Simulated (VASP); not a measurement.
# Hg (P-1) in VASP: single point with r2SCAN

Aim: the single point of Hg with r2SCAN.

Program: VASP 6.6.1. These are calculated values, not measurements. Logs are shortened: lines on timing, memory, paths and dates and some standing lists are left out, and cuts for length are marked.

## 1. The cell of the first run

The typed cell holds 1 atom: a = 3.323 Å, b = 3.334 Å, c = 8.663 Å, α = 79.33°, β = 89.94°, γ = 60.14°.

## 2. Single point, r2SCAN (strained)

File POSCAR:

```
Hg
1.0
    3.3229906221      0.0000000000      0.0000000000
    1.6599085866      2.8910155922      0.0000000000
    0.0086152135      1.8446481786      8.4639317821
Hg
1
Direct
    0.5000000000      0.0000000000      0.0000000000
```

File INCAR.step1:

```
SYSTEM = Hg
PREC = Accurate ; ENCUT = 520
ISMEAR = 0 ; SIGMA = 0.02
LREAL = .False. ; LASPH = .True.
NELM = 100 ; NBANDS = 12
GGA = PE ; ALGO = Normal
EDIFF = 1E-4 ; LWAVE = .True.
LCHARG = .False.
```

File INCAR.step2:

```
SYSTEM = Hg
PREC = Accurate ; ENCUT = 520
EDIFF = 1E-6 ; ISMEAR = 0
SIGMA = 0.02 ; LREAL = .False.
LASPH = .True. ; NELM = 100
ALGO = Normal ; ISIF = 2
LWAVE = .False. ; LCHARG = .False.
METAGGA = R2SCAN ; LMIXTAU = .True.
NBANDS = 12 ; ISTART = 1
```

File KPOINTS:

```
Automatic mesh
0
Gamma
  10 10 4
  0 0 0
```

Potentials or basis: VASP PAW PBE potentials, release 64 (Hg).

The run is started by

```bash
cat potpaw_PBE.64/Hg/POTCAR > POTCAR
cp INCAR.step1 INCAR
mpirun -np 1 vasp_std > vasp.out
cp INCAR.step2 INCAR
mpirun -np 1 vasp_std > vasp.out
```

OUTCAR:

```text
SYSTEM = Hg
   PREC = Accurate
   ENCUT = 520
   EDIFF = 1E-6
   ISMEAR = 0
   LREAL = .False.
   LASPH = .True.
   NELM = 100
   ISIF = 2
   METAGGA = R2SCAN
   ISTART = 1

 ion  position               nearest neighbor table
   1  0.500  0.000  0.000-

  LATTYP: Found a triclinic cell.
 ALAT       =     5.7608381056
 B/A-ratio  =     0.5768241636
 C/A-ratio  =     1.9776937969
 COS(alpha) =     0.0004776338
 COS(beta)  =     0.3363483479
 COS(gamma) =     0.8649608125

  Lattice vectors:

 A1 = (  -4.9828992087,  -2.8910155922,   0.0000000000)
 A2 = (  -3.3229906221,   0.0000000000,   0.0000000000)
 A3 = (  -0.0054417646,  -7.6266793630,  -8.4639317821)

Analysis of symmetry for initial positions (statically):
=====================================================================
 Subroutine PRICEL returns:
 Original cell was already a primitive cell.

 Routine SETGRP: Setting up the symmetry group for a
 triclinic supercell.

 Subroutine GETGRP returns: Found  2 space group operations
 (whereof  2 operations were pure point group operations)
 out of a pool of  2 trial point group operations.

The static configuration has the point symmetry S_2 .

Analysis of symmetry for dynamics (positions and initial velocities):
=====================================================================
 Subroutine PRICEL returns:
 Original cell was already a primitive cell.

 Routine SETGRP: Setting up the symmetry group for a
 triclinic supercell.

 Subroutine GETGRP returns: Found  2 space group operations
 (whereof  2 operations were pure point group operations)
 out of a pool of  2 trial point group operations.

The dynamic configuration has the point symmetry S_2 .

 Subroutine INISYM returns: Found  2 space group operations
 (whereof  2 operations are pure point group operations),
 and found     1 'primitive' translations

----------------------------------------------------------------------------------------

                                     Primitive cell

  volume of cell :      81.3114

  direct lattice vectors                    reciprocal lattice vectors
     3.322990622  0.000000000  0.000000000     0.300933741 -0.172784437  0.037350713
     1.659908587  2.891015592  0.000000000     0.000000000  0.345899207 -0.075386045
     0.008615213  1.844648179  8.463931782     0.000000000  0.000000000  0.118148400

  length of vectors
     3.322990622  3.333656802  8.662617522     0.349013831  0.354018809  0.118148400

  position of ions in fractional coordinates (direct lattice)
     0.500000000  0.000000000  0.000000000

  ion indices of the primitive-cell ions
   primitive index   ion index
                 1           1

----------------------------------------------------------------------------------------

 KPOINTS: Automatic mesh

Automatic generation of k-mesh.
 Grid dimensions read from file:
 generate k-points for:   10   10    4

 Generating k-lattice:

  Cartesian coordinates                     Fractional coordinates (reciprocal lattice)
     0.030093374 -0.017278444  0.003735071     0.100000000  0.000000000 -0.000000000
     0.000000000  0.034589921 -0.007538604     0.000000000  0.100000000  0.000000000
     0.000000000  0.000000000  0.029537100     0.000000000  0.000000000  0.250000000

  Length of vectors
     0.034901383  0.035401881  0.029537100

  Shift w.r.t. Gamma in fractional coordinates (k-lattice)
     0.000000000  0.000000000  0.000000000

 Subroutine IBZKPT returns following result:
 ===========================================

 Found    204 irreducible k-points:

 Following reciprocal coordinates:
            Coordinates               Weight
  0.000000  0.000000  0.000000      1.000000
  0.100000  0.000000  0.000000      2.000000
  0.200000  0.000000  0.000000      2.000000
  0.300000  0.000000  0.000000      2.000000
  0.400000  0.000000  0.000000      2.000000
  0.500000  0.000000  0.000000      1.000000
[... 16 lines left out ...]
 -0.400000  0.200000  0.000000      2.000000
 -0.300000  0.200000  0.000000      2.000000
 [... further k-points ...]
   k-points           NKPTS =    204   k-points in BZ     NKDIM =    204   number of bands    NBANDS=     12
   number of dos      NEDOS =    301   number of ions     NIONS =      1
   total plane-waves  NPLWV =  50176
   dimension x,y,z NGX =    28 NGY =   28 NGZ =   64
   dimension x,y,z NGXF=    56 NGYF=   56 NGZF=  128
   ions per type =               1
   NGX,Y,Z   is equivalent  to a cutoff of  14.01, 13.96, 12.28 a.u.
   NGXF,Y,Z  is equivalent  to a cutoff of  28.02, 27.93, 24.56 a.u.
 SYSTEM =  Hg
   PREC   = accura    normal or accurate (medium, high low for compatibility)
   ISTART =      1    job   : 0-new  1-cont  2-samecut
   ICHARG =      0    charge: 1-file 2-atom 10-const
   ISPIN  =      1    spin polarized calculation?
   LNONCOLLINEAR =      F non collinear calculations
   LSORBIT =      F    spin-orbit coupling
   LASPH  =      T    aspherical Exc in radial PAW
   ENCUT  =  520.0 eV  38.22 Ry    6.18 a.u.   6.18  6.20 16.11*2*pi/ulx,y,z
   NELM   =    100;   NELMIN=  2; NELMDL=  0     # of ELM steps
   EDIFF  = 0.1E-05   stopping-criterion for ELM
   LREAL  =      F    real-space projection
   EDIFFG = 0.1E-04   stopping-criterion for IOM
   NSW    =      0    number of steps for IOM
   IBRION =     -1    ionic relax: 0-MD 1-quasi-New 2-CG
   NFREE  =      0    steps in history (QN), initial steepest desc. (CG)
   ISIF   =      2    stress and relaxation
   ISYM   =      2    0-nonsym 1-usesym 2-fastsym
   POTIM  = 0.5000    time-step for ionic-motion
   TEBEG  =    0.0;   TEEND  =   0.0 temperature during run
   PSTRESS=    0.0 pullay stress
   NELECT =      12.0000    total number of electrons
   NUPDOWN=      -1.0000    fix difference up-down
   EMIN   =  10.00;   EMAX   =-10.00  energy-range for DOS
   EFERMI =   0.00;   METHOD = LEGACY
   ISMEAR =     0;   SIGMA  =   0.02  broadening in eV -4-tet -1-fermi 0-gaus
   EFERMI_NEDOS =   21; number of points for ismear=-14 and -15
   IALGO  =     38    algorithm
   IMIX   =      4    mixing-type and parameters
     AMIX     =   0.40;   BMIX     =  1.00
     AMIX_MAG =   1.60;   BMIX_MAG =  1.00
  volume/ion in A,a.u.               =      81.31       548.72
  Fermi-wavevector in a.u.,A,eV,Ry     =   0.865137  1.634871 10.183434  0.748461
  Thomas-Fermi vector in A             =   1.983336
   LORBIT       =      0    0 simple, 1 ext, 2 COOP (PROOUT), +10 PAW based schemes
   METAGGA = R2SCAN    functional components
   LHFCALC =     F    Hartree Fock is set to
   AEXX    =    0.0000 exact exchange contribution
   IVDW    =     0    specifies the selected vdW correction
   LEPSILON=     F    determine dielectric tensor
   LRPA    =     F    only Hartree local field effects (RPA)
 non-spin polarized calculation
 Gauss-broadening in eV      SIGMA  =   0.02
  energy-cutoff  :      520.00
  volume of cell :       81.31
 maximum number of plane-waves:      2204
 NGX is ok and might be reduce to    28

 number of electron      12.0000001 magnetization

 Free energy of the ion-electron system (eV)
  ---------------------------------------------------
  ext. energy  EPLUGINS =         0.00000000
  ---------------------------------------------------
  free energy    TOTEN  =       -49.13647883 eV

  energy without entropy =      -49.13647883  energy(sigma->0) =      -49.13647883

 E-fermi :  -2.8023     XC(G=0):  -4.6522

 val. band max:       -2.9087080954   @ k =  -0.4000   0.3000   0.5000
 cond. band min:      -1.4462376601   @ k =   0.0000   0.5000   0.5000
 fundamental gap:      1.4624704353
 Fermi energy:        -2.8022641381

 k-point     1 :       0.0000    0.0000    0.0000
  band No.  band energies     occupation
      1      -9.4141      2.00000
      2      -8.7737      2.00000
      3      -8.7524      2.00000
      4      -8.2503      2.00000
      5      -8.2458      2.00000
      6      -7.7088      2.00000
      7      -1.2220      0.00000
      8       1.6974      0.00000
      9       6.2835      0.00000
     10       7.3573      0.00000
     11      11.8053      0.00000
     12      11.8973      0.00000

 k-point     2 :       0.1000    0.0000    0.0000
  band No.  band energies     occupation
      1      -9.2829      2.00000
      2      -8.7858      2.00000
      3      -8.6891      2.00000
      4      -8.3175      2.00000
      5      -8.2617      2.00000
      6      -7.5930      2.00000
      7      -0.9782      0.00000
      8       1.8799      0.00000
      9       6.4227      0.00000
     10       7.5741      0.00000
     11       9.8225      0.00000
     12      11.0846      0.00000

 k-point     3 :       0.2000    0.0000    0.0000
  band No.  band energies     occupation
      1      -9.1090      2.00000
      2      -8.7361      2.00000
      3      -8.4897      2.00000
      4      -8.4806      2.00000
      5      -8.2950      2.00000
      6      -7.1449      2.00000
      7      -0.2877      0.00000
      8       2.4290      0.00000
      9       6.4632      0.00000
     10       6.8533      0.00000
     11       8.2576      0.00000
     12       9.6969      0.00000
[... 286 lines left out ...]
 k-point    23 :      -0.4000    0.2000    0.0000
  band No.  band energies     occupation
      1      -8.9784      2.00000
      2      -8.7998      2.00000
      3      -8.5229      2.00000
      4      -8.3383      2.00000
      5      -8.2058      2.00000
      6      -2.9795      2.00000
      7      -0.4565      0.00000
      8       3.3632      0.00000
      9       3.5534      0.00000
     10       5.9880      0.00000
     11       6.7584      0.00000
     12       7.3630      0.00000

 k-point    24 :      -0.3000    0.2000    0.0000
  band No.  band energies     occupation
      1      -8.9499      2.00000
      2      -8.7759      2.00000
      3      -8.4915      2.00000
      4      -8.4837      2.00000
      5      -8.1718      2.00000
      6      -4.0565      2.00000
      7       0.8925      0.00000
      8       2.5168      0.00000
      9       3.9429      0.00000
     10       5.3978      0.00000
     11       7.1730      0.00000
     12       8.6035      0.00000

 [... further k-points ...]

------------------------ aborting loop because EDIFF is reached ----------------------------------------

  FORCE on cell =-STRESS in cart. coord.  units (eV):
  Direction    XX          YY          ZZ          XY          YZ          ZX
  --------------------------------------------------------------------------------------
  -------------------------------------------------------------------------------------
  Total        0.1328488      0.1193861     -0.0150797      0.0007967     -0.0001288     -0.0000012
  in kB        2.6176791      2.3524082     -0.2971333      0.0156986     -0.0025376     -0.0000232
  external PRESSURE =       1.5576513 kB  Pullay stress =       0.0000000 kB

 VOLUME and BASIS-vectors are now :
 -----------------------------------------------------------------------------
  energy-cutoff  :      520.00
  volume of cell :       81.31
      direct lattice vectors                 reciprocal lattice vectors
     3.322990622  0.000000000  0.000000000     0.300933741 -0.172784437  0.037350713
     1.659908587  2.891015592  0.000000000     0.000000000  0.345899207 -0.075386045
     0.008615213  1.844648179  8.463931782     0.000000000  0.000000000  0.118148400

 POSITION                                       TOTAL-FORCE (eV/Angst)
 -----------------------------------------------------------------------------------
      1.66150      0.00000      0.00000        -0.000000      0.000000      0.000000
 -----------------------------------------------------------------------------------
    total drift:                                0.000000     -0.000000     -0.000000

  FREE ENERGIE OF THE ION-ELECTRON SYSTEM (eV)
  ---------------------------------------------------
  free  energy   TOTEN  =       -49.1364788342 eV

  energy  without entropy=      -49.1364788342  energy(sigma->0) =      -49.13647883
```

Run time: 12 min. Hardware: 1 thread of Intel Xeon Platinum 8259CL at 2.50GHz (Skylake/Cascade Lake), shared host; peak memory 0.36 GiB.

What came out:

```yaml
Free_energy: -49.1365 eV
Pressure: 0.2 GPa
Band_gap_on_the_k_mesh: 1.46 eV (least direct gap 1.79 eV)
```

Stress tensor (GPa, compression positive):
```
 0.26  0.00  0.00
 0.00  0.24  0.00
 0.00  0.00 -0.03
```

Caveat: the cell differs from its parent crystal (strained); the PAW data sets were made with another functional, which shifts forces and pressure a little; spin-orbit coupling is left out, which moves the levels of the heavy elements. A k mesh can miss the band edges.
